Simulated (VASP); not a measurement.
# MnO2 (R-3m) in VASP: notebook

The runs below take MnO2 through relaxation of cell and atoms, single point, with PBEsol+U.

Everything below comes from runs of VASP 6.6.1. Logs are shortened: lines on timing, memory, paths and dates and some standing lists are left out, and cuts for length are marked.

### 1 The cell of the first run

Symmetry: R-3m, No. 166, trigonal system. Conventional cell: a = 2.857 Å, b = 2.857 Å, c = 13.752 Å, α = 90.00°, β = 90.00°, γ = 120.00°. Mn (site symmetry -3m) has 6 O at 1.90 Å within 2.5 Å. Within 2.6 Å of O (site symmetry 3m) lie 3 Mn at 1.90 Å and 3 O at 2.51 Å.

### 2 Relaxation of cell and atoms, PBEsol+U, collinear spin, ferromagnetic start

INCAR reads:

```
SYSTEM = MnO2
  ALGO = Normal
  EDIFF = 1E-6
  EDIFFG = -0.01
  ENCUT = 600
  GGA = PS
  IBRION = 2
  ISIF = 3
  ISMEAR = -1
  ISPIN = 2
  LASPH = .TRUE.
  LCHARG = .FALSE.
  LDAU = .TRUE.
  LDAUJ = 0 0
  LDAUL = 2 -1
  LDAUPRINT = 1
  LDAUTYPE = 2
  LDAUU = 1 0
  LMAXMIX = 4
  LORBIT = 11
  LREAL = .FALSE.
  LWAVE = .FALSE.
  MAGMOM = 4 0 0
  NELM = 150
  NSW = 60
  PREC = Accurate
  SIGMA = 0.05
```

KPOINTS reads:

```
k-points
0
G
  11 11 11
  0 0 0
```

POSCAR reads:

```
MnO2
1.0
    1.4284348394      0.8247072390      4.5839315268
   -1.4284348394      0.8247072390      4.5839315268
    0.0000000000     -1.6494144781      4.5839315268
Mn O
1 2
Direct
    0.0000000000      0.0000000000      0.0000000000
    0.7356355100      0.7356355100      0.7356355100
    0.2643644900      0.2643644900      0.2643644900
```

Potentials or basis: VASP PAW PBE potentials, release 64 (Mn_pv, O).

Command:

```
cat potpaw_PBE.64/Mn_pv/POTCAR potpaw_PBE.64/O/POTCAR > POTCAR
mpirun -np 1 vasp_std > vasp.out
```

OUTCAR:

```text
SYSTEM = MnO2
   EDIFF = 1E-6
   EDIFFG = -0.01
   ENCUT = 600
   GGA = PS
   IBRION = 2
   ISIF = 3
   ISMEAR = -1
   ISPIN = 2
   LASPH = .TRUE.
   LORBIT = 11
   LREAL = .FALSE.
   NELM = 150
   NSW = 60
   PREC = Accurate

 ion  position               nearest neighbor table
   1  0.000  0.000  0.000-   2 1.90   3 1.90   2 1.90   2 1.90   3 1.90   3 1.90
   2  0.736  0.736  0.736-   1 1.90   1 1.90   1 1.90
   3  0.264  0.264  0.264-   1 1.90   1 1.90   1 1.90

  LATTYP: Found a trigonal (rhomboedric) cell.
 ALAT       =     4.8716523237
 COS(alpha) =     0.8280515398

  Lattice vectors:

 A1 = (   1.4284348394,   0.8247072390,   4.5839315268)
 A2 = (  -1.4284348394,   0.8247072390,   4.5839315268)
 A3 = (   0.0000000000,  -1.6494144781,   4.5839315268)

Analysis of symmetry for initial positions (statically):
=====================================================================
 Subroutine PRICEL returns:
 Original cell was already a primitive cell.

 Routine SETGRP: Setting up the symmetry group for a
 trigonal (rhombohedral) supercell.

 Subroutine GETGRP returns: Found 12 space group operations
 (whereof 12 operations were pure point group operations)
 out of a pool of 12 trial point group operations.

The static configuration has the point symmetry D_3d.

Analysis of symmetry for dynamics (positions and initial velocities):
=====================================================================
 Subroutine PRICEL returns:
 Original cell was already a primitive cell.

 Routine SETGRP: Setting up the symmetry group for a
 trigonal (rhombohedral) supercell.

 Subroutine GETGRP returns: Found 12 space group operations
 (whereof 12 operations were pure point group operations)
 out of a pool of 12 trial point group operations.

The dynamic configuration has the point symmetry D_3d.

Analysis of structural, dynamic, and magnetic symmetry:
=====================================================================
 Subroutine PRICEL returns:
 Original cell was already a primitive cell.

 Routine SETGRP: Setting up the symmetry group for a
 trigonal (rhombohedral) supercell.

 Subroutine GETGRP returns: Found 12 space group operations
 (whereof 12 operations were pure point group operations)
 out of a pool of 12 trial point group operations.

The overall configuration has the point symmetry D_3d.

 Subroutine INISYM returns: Found 12 space group operations
 (whereof 12 operations are pure point group operations),
 and found     1 'primitive' translations

----------------------------------------------------------------------------------------

                                     Primitive cell

  volume of cell :      32.4003

  direct lattice vectors                    reciprocal lattice vectors
     1.428434839  0.824707239  4.583931527     0.350033468  0.202091917  0.072717782
    -1.428434839  0.824707239  4.583931527    -0.350033468  0.202091917  0.072717782
     0.000000000 -1.649414478  4.583931527     0.000000000 -0.404183833  0.072717782

  length of vectors
     4.871652324  4.871652324  4.871652324     0.410673163  0.410673163  0.410673163

  position of ions in fractional coordinates (direct lattice)
     0.000000000  0.000000000  0.000000000
     0.735635510  0.735635510  0.735635510
     0.264364490  0.264364490  0.264364490

[... 85 lines left out ...]
   POTIM  = 0.5000    time-step for ionic-motion
   TEBEG  =    0.0;   TEEND  =   0.0 temperature during run
   PSTRESS=    0.0 pullay stress
   NELECT =      25.0000    total number of electrons
   NUPDOWN=      -1.0000    fix difference up-down
   EMIN   =  10.00;   EMAX   =-10.00  energy-range for DOS
   EFERMI =   0.00;   METHOD = LEGACY
   ISMEAR =    -1;   SIGMA  =   0.05  broadening in eV -4-tet -1-fermi 0-gaus
   EFERMI_NEDOS =   21; number of points for ismear=-14 and -15
   IALGO  =     38    algorithm
   IMIX   =      4    mixing-type and parameters
     AMIX     =   0.40;   BMIX     =  1.00
     AMIX_MAG =   1.60;   BMIX_MAG =  1.00
  volume/ion in A,a.u.               =      10.80        72.88
  Fermi-wavevector in a.u.,A,eV,Ry     =   1.501545  2.837508 30.676196  2.254637
  Thomas-Fermi vector in A             =   2.612902
   LORBIT       =     11    0 simple, 1 ext, 2 COOP (PROOUT), +10 PAW based schemes
 LDA+U is selected, type is set to LDAUTYPE =  2
   angular momentum for each species LDAUL =     2   -1
   U (eV)           for each species LDAUU =   1.0  0.0
   J (eV)           for each species LDAUJ =   0.0  0.0
   GGA     = PS    functional components
   LHFCALC =     F    Hartree Fock is set to
   AEXX    =    0.0000 exact exchange contribution
   IVDW    =     0    specifies the selected vdW correction
   LEPSILON=     F    determine dielectric tensor
   LRPA    =     F    only Hartree local field effects (RPA)
 conjugate gradient relaxation of ions
 spin polarized calculation
  energy-cutoff  :      600.00
  volume of cell :       32.40
 maximum number of plane-waves:      1091
   NGX = 19   NGY = 19   NGZ = 19

--------------------------------------- Ionic step        1  -------------------------------------------

 number of electron      24.9999997 magnetization       3.0000296

 Free energy of the ion-electron system (eV)
  ---------------------------------------------------
  ext. energy  EPLUGINS =         0.00000000
  ---------------------------------------------------
  free energy    TOTEN  =       -24.35034774 eV

  energy without entropy =      -24.35034765  energy(sigma->0) =      -24.35034770

------------------------ aborting loop because EDIFF is reached ----------------------------------------

  FORCE on cell =-STRESS in cart. coord.  units (eV):
  Direction    XX          YY          ZZ          XY          YZ          ZX
  --------------------------------------------------------------------------------------
  -------------------------------------------------------------------------------------
  Total       -0.0723176     -0.0723176      0.0677799      0.0000000     -0.0000000      0.0000000
  in kB       -3.5760639     -3.5760639      3.3516758      0.0000000     -0.0000000      0.0000000
  external PRESSURE =      -1.2668173 kB  Pullay stress =       0.0000000 kB
[... 92 lines left out ...]
  FREE ENERGIE OF THE ION-ELECTRON SYSTEM (eV)
  ---------------------------------------------------
  free  energy   TOTEN  =       -24.3504902804 eV

  energy  without entropy=      -24.3504901800  energy(sigma->0) =      -24.35049023

[... ionic steps 4 to 18 ...]

--------------------------------------- Ionic step       19  -------------------------------------------

 number of electron      25.0000003 magnetization       3.0000000

------------------------ aborting loop because EDIFF is reached ----------------------------------------
[... 63 lines left out ...]
  FREE ENERGIE OF THE ION-ELECTRON SYSTEM (eV)
  ---------------------------------------------------
  free  energy   TOTEN  =       -24.3524915425 eV

  energy  without entropy=      -24.3524914711  energy(sigma->0) =      -24.35249151

atom =   1  type =  1  l = 2

 onsite density matrix

spin component  1

  0.7767 -0.0000  0.0000 -0.2132 -0.0000
 -0.0000  0.6965 -0.0000  0.0000 -0.2132
  0.0000 -0.0000  0.9530  0.0000 -0.0000
 -0.2132  0.0000  0.0000  0.6965  0.0000
 -0.0000 -0.2132 -0.0000  0.0000  0.7767

spin component  2

  0.2254  0.0000 -0.0000  0.1184  0.0000
  0.0000  0.2478 -0.0000  0.0000  0.1184
 -0.0000 -0.0000  0.1123 -0.0000 -0.0000
  0.1184  0.0000 -0.0000  0.2478  0.0000
  0.0000  0.1184 -0.0000  0.0000  0.2254

 occupancies and eigenvectors

  o =  0.1123  v =  0.0000  0.0000  0.0000  0.0000  0.0000 -0.0000  0.0000 -1.0000  0.0000 -0.0000      0.0000  0.0000  0.0000  0.0000  0.0000  0.0000  0.0000  0.0000  0.0000  0.0000
  o =  0.1176  v =  0.0000  0.0000  0.0000  0.0000  0.0000 -0.0000  0.6731  0.0000  0.0000 -0.7396      0.0000  0.0000  0.0000  0.0000  0.0000  0.0000  0.0000  0.0000  0.0000  0.0000
  o =  0.1176  v =  0.0000  0.0000  0.0000  0.0000  0.0000  0.7396  0.0000  0.0000 -0.6731 -0.0000      0.0000  0.0000  0.0000  0.0000  0.0000  0.0000  0.0000  0.0000  0.0000  0.0000
  o =  0.3556  v =  0.0000  0.0000  0.0000  0.0000  0.0000  0.0000 -0.7396  0.0000  0.0000 -0.6731      0.0000  0.0000  0.0000  0.0000  0.0000  0.0000  0.0000  0.0000  0.0000  0.0000
  o =  0.3556  v =  0.0000  0.0000  0.0000  0.0000  0.0000 -0.6731 -0.0000  0.0000 -0.7396 -0.0000      0.0000  0.0000  0.0000  0.0000  0.0000  0.0000  0.0000  0.0000  0.0000  0.0000
  o =  0.5196  v =  0.0000 -0.7696 -0.0000  0.0000 -0.6385  0.0000  0.0000  0.0000  0.0000  0.0000      0.0000  0.0000  0.0000  0.0000  0.0000  0.0000  0.0000  0.0000  0.0000  0.0000
  o =  0.5196  v =  0.6385  0.0000 -0.0000  0.7696  0.0000  0.0000  0.0000  0.0000  0.0000  0.0000      0.0000  0.0000  0.0000  0.0000  0.0000  0.0000  0.0000  0.0000  0.0000  0.0000
  o =  0.9530  v =  0.0000  0.0000 -1.0000  0.0000 -0.0000  0.0000  0.0000  0.0000  0.0000  0.0000      0.0000  0.0000  0.0000  0.0000  0.0000  0.0000  0.0000  0.0000  0.0000  0.0000
  o =  0.9536  v =  0.0000  0.6385  0.0000  0.0000 -0.7696  0.0000  0.0000  0.0000  0.0000  0.0000      0.0000  0.0000  0.0000  0.0000  0.0000  0.0000  0.0000  0.0000  0.0000  0.0000
  o =  0.9536  v = -0.7696  0.0000 -0.0000  0.6385  0.0000  0.0000  0.0000  0.0000  0.0000  0.0000      0.0000  0.0000  0.0000  0.0000  0.0000  0.0000  0.0000  0.0000  0.0000  0.0000

--------------------------------------- Ionic step       21  -------------------------------------------

 number of electron      25.0000002 magnetization       2.9999999

 Free energy of the ion-electron system (eV)
  ---------------------------------------------------
  ext. energy  EPLUGINS =         0.00000000
  ---------------------------------------------------
  free energy    TOTEN  =       -24.35249014 eV

  energy without entropy =      -24.35249006  energy(sigma->0) =      -24.35249010

 E-fermi :   3.1937     XC(G=0): -10.7530

 val. band max:        2.5118760784   @ k =  -0.4545   0.4545   0.4545
 cond. band min:       3.8433486774   @ k =   0.0000   0.0000   0.0000
 fundamental gap:      1.3314725990
 Fermi energy:         3.1936926947

 spin component 1

 k-point     1 :       0.0000    0.0000    0.0000
  band No.  band energies     occupation
      1     -47.4912      1.00000
      2     -47.4912      1.00000
      3     -47.4819      1.00000
      4     -16.7922      1.00000
      5     -14.4557      1.00000
      6      -3.6772      1.00000
[... 1033 lines left out ...]
  FREE ENERGIE OF THE ION-ELECTRON SYSTEM (eV)
  ---------------------------------------------------
  free  energy   TOTEN  =       -24.3524901361 eV

  energy  without entropy=      -24.3524900645  energy(sigma->0) =      -24.35249010

 reached required accuracy - stopping structural energy minimisation

 total charge

# of ion       s       p       d       tot
------------------------------------------
    1        0.364   6.482   4.923  11.768
    2        1.574   3.404   0.000   4.979
    3        1.574   3.404   0.000   4.979
--------------------------------------------------
tot          3.512  13.291   4.923  21.726

 magnetization (x)

# of ion       s       p       d       tot
------------------------------------------
    1        0.030   0.040   2.839   2.910
    2        0.003   0.008   0.000   0.011
    3        0.003   0.008   0.000   0.011
--------------------------------------------------
tot          0.037   0.057   2.839   2.932
```

It took 44 min on 1 thread of Intel Xeon 6975P-C (Granite Rapids), shared host; peak memory 0.43 GiB.

Results:

| Quantity | Value |
| --- | --- |
| Free energy | -24.3525 eV |
| Relaxed volume | 11.24 Å³/atom |
| Relaxed cell | a = 5.061 Å, b = 5.061 Å, c = 5.061 Å, α = 32.74°, β = 32.74°, γ = 32.74° |
| Space group after relaxing (to 0.1 Å) | R-3m (No. 166) |
| Energy gained by relaxing | 0.7 meV/atom |
| Ionic steps | 21 |
| Pressure after relaxing | -0.1 GPa |
| Largest force after relaxing | 0.009 eV/Å |
| Band gap on the k mesh | 1.33 eV (least direct gap 1.41 eV) |
| Net moment | 3.00 μB per cell |
| Site moments | Mn +2.91; O +0.01 μB |
| Valence electrons inside the program's atomic spheres | Mn 11.77; O 4.98 |

Forces in eV/Å, atoms in the order of the input:
```
Mn   0.000  0.000  0.000
O    0.000  0.000 -0.009
O    0.000  0.000  0.009
```

Stress tensor (GPa, compression positive):
```
-0.06  0.00  0.00
 0.00 -0.06  0.00
 0.00  0.00 -0.14
```

The path:
```csv
step,energy change (eV),largest force (eV/Å),pressure (GPa),volume (Å³)
1,0.0000,0.0266,-0.13,32.40
2,-0.0001,0.0084,0.36,32.36
3,-0.0001,0.0030,0.31,32.37
4,-0.0003,0.0128,0.25,32.41
5,-0.0005,0.0603,-0.09,32.54
6,-0.0006,0.0550,0.09,32.57
7,-0.0009,0.0343,0.30,32.64
8,-0.0011,0.0048,0.69,32.78
9,-0.0012,0.0032,0.78,32.81
10,-0.0013,0.0027,0.62,32.91
11,-0.0017,0.0000,0.44,33.10
12,-0.0021,0.0050,0.23,33.49
13,-0.0019,0.0094,-0.18,34.26
14,-0.0021,0.0028,0.07,33.78
15,-0.0021,0.0023,0.17,33.69
16,-0.0021,0.0021,0.13,33.75
17,-0.0021,0.0068,-0.04,33.73
18,-0.0021,0.0222,-0.27,33.67
19,-0.0021,0.0153,-0.10,33.69
20,-0.0021,0.0116,0.01,33.71
21,-0.0021,0.0091,-0.09,33.72
```

Final structure:
```cif
data_structure
_symmetry_space_group_name_H-M 'P 1'
_symmetry_Int_Tables_number 1
_cell_length_a 5.0606
_cell_length_b 5.0606
_cell_length_c 5.0606
_cell_angle_alpha 32.739
_cell_angle_beta 32.739
_cell_angle_gamma 32.739
_cell_volume 33.72
loop_
_atom_site_label
_atom_site_type_symbol
_atom_site_fract_x
_atom_site_fract_y
_atom_site_fract_z
_atom_site_occupancy
Mn1 Mn 0.00000 0.00000 0.00000 1
O1 O 0.73291 0.73291 0.73291 1
O2 O 0.26709 0.26709 0.26709 1
```

Eigenvalues of the final occupation matrices:
| site | spin | trace | eigenvalues |
| --- | --- | --- | --- |
| site 1 d | 1 | 3.90 | 0.52 0.52 0.95 0.95 0.95 |
| site 1 d | 2 | 1.06 | 0.11 0.12 0.12 0.36 0.36 |

Caveat: the PAW data sets were made with another functional, which shifts forces and pressure a little; a cell with one magnetic atom can't hold antiferromagnetic order, which such compounds often take.

(Continued in part 2 of 2.)
